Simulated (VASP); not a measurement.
# ZrC (P6_3/mmc) in VASP: further runs

The runs below take ZrC through single point, relaxation of cell and atoms, with PBEsol.

Program: VASP 6.6.1. These are calculated values, not measurements. Logs are shortened: lines on timing, memory, paths and dates and some standing lists are left out, and cuts for length are marked.

## Step 1: The cell of the first run

The structure is hexagonal, space group P6_3/mmc (No. 194). The conventional cell has a = 3.350 Å, b = 3.350 Å, c = 5.230 Å, α = 90.00°, β = 90.00°, γ = 120.00°. Within 3.1 Å of Zr (site symmetry -6m2) lie 6 C at 2.33 Å. C (site symmetry -3m) has 6 Zr at 2.33 Å and 2 C at 2.61 Å within 3.1 Å.

## Step 2: Single point, PBEsol

Contents of INCAR:

```
PREC = Accurate
ENCUT = 520
EDIFF = 1E-6
ISMEAR = 1
SIGMA = 0.05
LREAL = F
LASPH = T
NELM = 80
ALGO = Normal
ISIF = 2
LWAVE = F
LCHARG = F
GGA = PS
NBANDS = 24
```

Contents of KPOINTS:

```
regular mesh
0
Gamma
  16 16 9
```

Contents of POSCAR:

```
ZrC
1.0
    3.3496198931      0.0000000000      0.0000000000
   -1.6748099466      2.9008559205      0.0000000000
    0.0000000000      0.0000000000      5.2299574850
Zr C
2 2
Direct
    0.3333333333      0.6666666667      0.2500000000
    0.6666666667      0.3333333333      0.7500000000
    0.0000000000      0.0000000000      0.0000000000
    0.0000000000      0.0000000000      0.5000000000
```

Potentials or basis: VASP PAW PBE potentials, release 64 (Zr_sv, C).

Command:

```
$ cat potpaw_PBE.64/Zr_sv/POTCAR potpaw_PBE.64/C/POTCAR > POTCAR
$ mpirun -np 1 vasp_std > vasp.out
```

OUTCAR:

```text
PREC = Accurate
   ENCUT = 520
   EDIFF = 1E-6
   ISMEAR = 1
   LREAL = F
   LASPH = T
   NELM = 80
   ISIF = 2
   GGA = PS

 ion  position               nearest neighbor table
   1  0.333  0.667  0.250-   3 2.33   4 2.33   3 2.33   4 2.33   3 2.33   4 2.33   2 3.25   2 3.25
                             2 3.25   2 3.25   2 3.25   2 3.25
   2  0.667  0.333  0.750-   3 2.33   4 2.33   3 2.33   4 2.33   3 2.33   4 2.33   1 3.25   1 3.25
                             1 3.25   1 3.25   1 3.25   1 3.25
   3  0.000  0.000  0.000-   1 2.33   2 2.33   2 2.33   1 2.33   2 2.33   1 2.33
   4  0.000  0.000  0.500-   1 2.33   2 2.33   2 2.33   1 2.33   2 2.33   1 2.33

  LATTYP: Found a hexagonal cell.
 ALAT       =     3.3496198931
 C/A-ratio  =     1.5613584980

  Lattice vectors:

 A1 = (   3.3496198931,   0.0000000000,   0.0000000000)
 A2 = (  -1.6748099466,   2.9008559205,   0.0000000000)
 A3 = (   0.0000000000,   0.0000000000,   5.2299574850)

Analysis of symmetry for initial positions (statically):
=====================================================================
 Subroutine PRICEL returns:
 Original cell was already a primitive cell.

 Routine SETGRP: Setting up the symmetry group for a
 hexagonal supercell.

 Subroutine GETGRP returns: Found 24 space group operations
 (whereof 12 operations were pure point group operations)
 out of a pool of 24 trial point group operations.

The static configuration has the point symmetry D_3d.
 The point group associated with its full space group is D_6h.

Analysis of symmetry for dynamics (positions and initial velocities):
=====================================================================
 Subroutine PRICEL returns:
 Original cell was already a primitive cell.

 Routine SETGRP: Setting up the symmetry group for a
 hexagonal supercell.

 Subroutine GETGRP returns: Found 24 space group operations
 (whereof 12 operations were pure point group operations)
 out of a pool of 24 trial point group operations.

The dynamic configuration has the point symmetry D_3d.
 The point group associated with its full space group is D_6h.

 Subroutine INISYM returns: Found 24 space group operations
 (whereof 12 operations are pure point group operations),
 and found     1 'primitive' translations

----------------------------------------------------------------------------------------

                                     Primitive cell

  volume of cell :      50.8183

  direct lattice vectors                    reciprocal lattice vectors
     3.349619893  0.000000000  0.000000000     0.298541337  0.172362921  0.000000000
    -1.674809947  2.900855921  0.000000000     0.000000000  0.344725842  0.000000000
     0.000000000  0.000000000  5.229957485     0.000000000  0.000000000  0.191206143

  length of vectors
     3.349619893  3.349619893  5.229957485     0.344725842  0.344725842  0.191206143

  position of ions in fractional coordinates (direct lattice)
     0.333333333  0.666666667  0.250000000
     0.666666667  0.333333333  0.750000000
     0.000000000  0.000000000  0.000000000
     0.000000000  0.000000000  0.500000000

  ion indices of the primitive-cell ions
   primitive index   ion index
                 1           1
                 2           2
                 3           3
                 4           4

----------------------------------------------------------------------------------------

 KPOINTS: regular mesh

Automatic generation of k-mesh.
 Grid dimensions read from file:
 generate k-points for:   16   16    9

 Generating k-lattice:

  Cartesian coordinates                     Fractional coordinates (reciprocal lattice)
     0.018658834  0.010772683  0.000000000     0.062500000  0.000000000  0.000000000
     0.000000000  0.021545365  0.000000000     0.000000000  0.062500000  0.000000000
     0.000000000  0.000000000  0.021245127     0.000000000  0.000000000  0.111111111

  Length of vectors
     0.021545365  0.021545365  0.021245127

  Shift w.r.t. Gamma in fractional coordinates (k-lattice)
     0.000000000  0.000000000  0.000000000

 Subroutine IBZKPT returns following result:
 ===========================================

 Found    150 irreducible k-points:

 Following reciprocal coordinates:
            Coordinates               Weight
  0.000000  0.000000  0.000000      1.000000
  0.062500 -0.000000  0.000000      6.000000
  0.125000 -0.000000  0.000000      6.000000
  0.187500  0.000000  0.000000      6.000000
  0.250000 -0.000000  0.000000      6.000000
  0.312500  0.000000  0.000000      6.000000
[... 16 lines left out ...]
  0.187500  0.187500  0.000000      6.000000
  0.250000  0.187500  0.000000     12.000000
 [... further k-points ...]
   k-points           NKPTS =    150   k-points in BZ     NKDIM =    150   number of bands    NBANDS=     24
   number of dos      NEDOS =    301   number of ions     NIONS =      4
   total plane-waves  NPLWV =  31360
   dimension x,y,z NGX =    28 NGY =   28 NGZ =   40
   dimension x,y,z NGXF=    56 NGYF=   56 NGZF=   80
   ions per type =               2   2
   NGX,Y,Z   is equivalent  to a cutoff of  13.90, 13.90, 12.71 a.u.
   NGXF,Y,Z  is equivalent  to a cutoff of  27.79, 27.79, 25.43 a.u.
 SYSTEM =  unknown system
   PREC   = accura    normal or accurate (medium, high low for compatibility)
   ISTART =      0    job   : 0-new  1-cont  2-samecut
   ICHARG =      2    charge: 1-file 2-atom 10-const
   ISPIN  =      1    spin polarized calculation?
   LNONCOLLINEAR =      F non collinear calculations
   LSORBIT =      F    spin-orbit coupling
   LASPH  =      T    aspherical Exc in radial PAW
   ENCUT  =  520.0 eV  38.22 Ry    6.18 a.u.   6.23  6.23  9.72*2*pi/ulx,y,z
   NELM   =     80;   NELMIN=  2; NELMDL= -5     # of ELM steps
   EDIFF  = 0.1E-05   stopping-criterion for ELM
   LREAL  =      F    real-space projection
   EDIFFG = 0.1E-04   stopping-criterion for IOM
   NSW    =      0    number of steps for IOM
   IBRION =     -1    ionic relax: 0-MD 1-quasi-New 2-CG
   NFREE  =      0    steps in history (QN), initial steepest desc. (CG)
   ISIF   =      2    stress and relaxation
   ISYM   =      2    0-nonsym 1-usesym 2-fastsym
   POTIM  = 0.5000    time-step for ionic-motion
   TEBEG  =    0.0;   TEEND  =   0.0 temperature during run
   PSTRESS=    0.0 pullay stress
   NELECT =      32.0000    total number of electrons
   NUPDOWN=      -1.0000    fix difference up-down
   EMIN   =  10.00;   EMAX   =-10.00  energy-range for DOS
   EFERMI =   0.00;   METHOD = LEGACY
   ISMEAR =     1;   SIGMA  =   0.05  broadening in eV -4-tet -1-fermi 0-gaus
   EFERMI_NEDOS =   21; number of points for ismear=-14 and -15
   IALGO  =     38    algorithm
   IMIX   =      4    mixing-type and parameters
     AMIX     =   0.40;   BMIX     =  1.00
     AMIX_MAG =   1.60;   BMIX_MAG =  1.00
  volume/ion in A,a.u.               =      12.70        85.73
  Fermi-wavevector in a.u.,A,eV,Ry     =   1.403196  2.651655 26.789298  1.968958
  Thomas-Fermi vector in A             =   2.525882
   LORBIT       =      0    0 simple, 1 ext, 2 COOP (PROOUT), +10 PAW based schemes
   GGA     = PS    functional components
   LHFCALC =     F    Hartree Fock is set to
   AEXX    =    0.0000 exact exchange contribution
   IVDW    =     0    specifies the selected vdW correction
   LEPSILON=     F    determine dielectric tensor
   LRPA    =     F    only Hartree local field effects (RPA)
 non-spin polarized calculation
 Methfessel and Paxton  Order N= 1 SIGMA  =   0.05
  energy-cutoff  :      520.00
  volume of cell :       50.82
 maximum number of plane-waves:      1389
 NGX is ok and might be reduce to    28

 number of electron      32.0000000 magnetization

 Free energy of the ion-electron system (eV)
  ---------------------------------------------------
  ext. energy  EPLUGINS =         0.00000000
  ---------------------------------------------------
  free energy    TOTEN  =       -40.51110912 eV

  energy without entropy =      -40.51129122  energy(sigma->0) =      -40.51116982

 E-fermi :  10.1200     XC(G=0): -12.3844

 val. band max:       10.0935312416   @ k =   0.3125   0.2500   0.1111
 cond. band min:      10.1859934498   @ k =   0.2500   0.1875   0.3333
 fundamental gap:      0.0924622082
 Fermi energy:        10.1200453204

 k-point     1 :       0.0000    0.0000    0.0000
  band No.  band energies     occupation
      1     -38.0622      2.00000
      2     -37.9277      2.00000
      3     -16.7417      2.00000
      4     -15.9334      2.00000
      5     -15.9334      2.00000
      6     -15.8238      2.00000
[... 16 lines left out ...]
     23      14.6139      0.00000
     24      17.7641      0.00000

 k-point     2 :       0.0625   -0.0000    0.0000
  band No.  band energies     occupation
      1     -38.0586      2.00000
      2     -37.9264      2.00000
      3     -16.7289      2.00000
      4     -15.9603      2.00000
      5     -15.9440      2.00000
      6     -15.8488      2.00000
[... 16 lines left out ...]
     23      14.8128      0.00000
     24      17.6189      0.00000

 k-point     3 :       0.1250   -0.0000    0.0000
  band No.  band energies     occupation
      1     -38.0483      2.00000
      2     -37.9228      2.00000
      3     -16.6913      2.00000
      4     -16.0376      2.00000
      5     -15.9721      2.00000
      6     -15.9176      2.00000
[... 16 lines left out ...]
     23      15.3479      0.00000
     24      17.0655      0.00000
[... 514 lines left out ...]
 k-point    23 :       0.1875    0.1875    0.0000
  band No.  band energies     occupation
      1     -37.9872      2.00000
      2     -37.9079      2.00000
      3     -16.4486      2.00000
      4     -16.3846      2.00000
      5     -16.3033      2.00000
      6     -16.0526      2.00000
[... 16 lines left out ...]
     23      16.0052      0.00000
     24      16.4054      0.00000

 k-point    24 :       0.2500    0.1875    0.0000
  band No.  band energies     occupation
      1     -37.9689      2.00000
      2     -37.9068      2.00000
      3     -16.4794      2.00000
      4     -16.3663      2.00000
      5     -16.3403      2.00000
      6     -16.1127      2.00000
[... 16 lines left out ...]
     23      15.9327      0.00000
     24      16.3727      0.00000

 [... further k-points ...]

------------------------ aborting loop because EDIFF is reached ----------------------------------------

  FORCE on cell =-STRESS in cart. coord.  units (eV):
  Direction    XX          YY          ZZ          XY          YZ          ZX
  --------------------------------------------------------------------------------------
  -------------------------------------------------------------------------------------
  Total        0.1184857      0.1184857      0.1064402     -0.0000000      0.0000000      0.0000000
  in kB        3.7355680      3.7355680      3.3558034     -0.0000000      0.0000000      0.0000000
  external PRESSURE =       3.6089798 kB  Pullay stress =       0.0000000 kB

 VOLUME and BASIS-vectors are now :
 -----------------------------------------------------------------------------
  energy-cutoff  :      520.00
  volume of cell :       50.82
      direct lattice vectors                 reciprocal lattice vectors
     3.349619893  0.000000000  0.000000000     0.298541337  0.172362921  0.000000000
    -1.674809947  2.900855921  0.000000000     0.000000000  0.344725842  0.000000000
     0.000000000  0.000000000  5.229957485     0.000000000  0.000000000  0.191206143

 POSITION                                       TOTAL-FORCE (eV/Angst)
 -----------------------------------------------------------------------------------
     -0.00000      1.93390      1.30749        -0.000000      0.000000      0.000000
      1.67481      0.96695      3.92247         0.000000      0.000000      0.000000
      0.00000      0.00000      0.00000         0.000000      0.000000      0.000000
      0.00000      0.00000      2.61498         0.000000      0.000000      0.000000
 -----------------------------------------------------------------------------------
    total drift:                                0.000000     -0.000000      0.000000

  FREE ENERGIE OF THE ION-ELECTRON SYSTEM (eV)
  ---------------------------------------------------
  free  energy   TOTEN  =       -40.5111091230 eV

  energy  without entropy=      -40.5112912177  energy(sigma->0) =      -40.51116982
```

It took 87 s on 1 thread of Intel Xeon 6975P-C (Granite Rapids), shared host; peak memory 0.28 GiB.

Results:

```
Free energy            : -40.5111 eV
Pressure               : 0.4 GPa
Band gap on the k mesh : zero (bands 16 and 17 overlap by 1.13 eV)
```

Levels at points of the mesh, in eV from the Fermi level:
| k point | band 14 | band 15 | band 16 | band 17 | band 18 | band 19 |
| --- | --- | --- | --- | --- | --- | --- |
| (0.00, 0.00, 0.00) | -1.21 | -1.21 | 0.85 | 1.18 | 1.18 | 1.61 |
| (0.50, 0.00, 0.00) | -2.97 | -1.64 | -0.82 | 1.50 | 4.18 | 4.33 |

Caveat: the PAW data sets were made with another functional, which shifts forces and pressure a little.

## Step 3: Relaxation of cell and atoms, PBEsol

This run uses another cell than the first one, of 13.17 Å³/atom.

Contents of INCAR:

```
SYSTEM = ZrC
  PREC = Accurate
  ENCUT = 600
  EDIFF = 1E-6
  ISMEAR = 1
  SIGMA = 0.05
  LREAL = .FALSE.
  LASPH = .TRUE.
  NELM = 60
  ALGO = Normal
  ISIF = 3
  LWAVE = .FALSE.
  LCHARG = .FALSE.
  GGA = PS
  IBRION = 2
  NSW = 80
  EDIFFG = -0.03
```

Contents of KPOINTS:

```
Automatic mesh
0
G
  16 16 9
  0 0 0
```

Contents of POSCAR:

```
ZrC
1.0
    3.3914760000      0.0000000000      0.0000000000
   -1.6957380000      2.9371050000      0.0000000000
    0.0000000000      0.0000000000      5.2900530000
Zr C
2 2
Direct
    0.3333333333      0.6666666667      0.2500000000
    0.6666666667      0.3333333333      0.7500000000
    0.0000000000      0.0000000000      0.0000000000
    0.0000000000      0.0000000000      0.5000000000
```

Potentials or basis: VASP PAW PBE potentials, release 64 (Zr_sv, C).

Command:

```
$ cat potpaw_PBE.64/Zr_sv/POTCAR potpaw_PBE.64/C/POTCAR > POTCAR
$ mpirun -np 1 vasp_std > vasp.out
```

Run time: 3.1 min. Hardware: 1 thread of Intel Xeon 6975P-C (Granite Rapids), shared host; peak memory 0.31 GiB.

It converged, with:

```yaml
Free_energy: -40.5146 eV
Relaxed_volume: 12.73 Å³/atom
Relaxed_cell: a = 3.352 Å, b = 3.352 Å, c = 5.232 Å, α = 90.00°, β = 90.00°, γ = 120.00°
Space_group_after_relaxing_to_0.1_Å: P6_3/mmc (No. 194)
Energy_gained_by_relaxing: 11.1 meV/atom
Ionic_steps: 3
Pressure_after_relaxing: -0.1 GPa
Band_gap_on_the_k_mesh: zero (bands 16 and 17 overlap by 1.13 eV)
```

The path:
```
step  energy change (eV)  largest force (eV/Å)  pressure (GPa)  volume (Å³)
   1              0.0000                0.0000           -7.63        52.69
   2              0.0818                0.0000           15.02        48.05
   3             -0.0446                0.0000           -0.12        50.91
```

Final structure:
```
Zr C
1.0
     3.35196    0.00000    0.00000
    -1.67598    2.90288    0.00000
     0.00000    0.00000    5.23193
Zr C
2 2
Direct
  0.33333 0.66667 0.25000
  0.66667 0.33333 0.75000
  0.00000 0.00000 0.00000
  0.00000 0.00000 0.50000
```

Levels at points of the mesh, in eV from the Fermi level:
```tsv
k point	band 12	band 13	band 14	band 15	band 16	band 17	band 18	band 19	band 20
(0.00, 0.00, 0.00)	-2.97	-2.97	-1.21	-1.21	0.85	1.18	1.18	1.61	1.61
(0.50, 0.00, 0.00)	-3.56	-3.39	-2.96	-1.64	-0.83	1.50	4.17	4.32	4.36
```

Caveat: the PAW data sets were made with another functional, which shifts forces and pressure a little.

The gap in the log of VASP goes by the Fermi energy; the results here count the filled bands.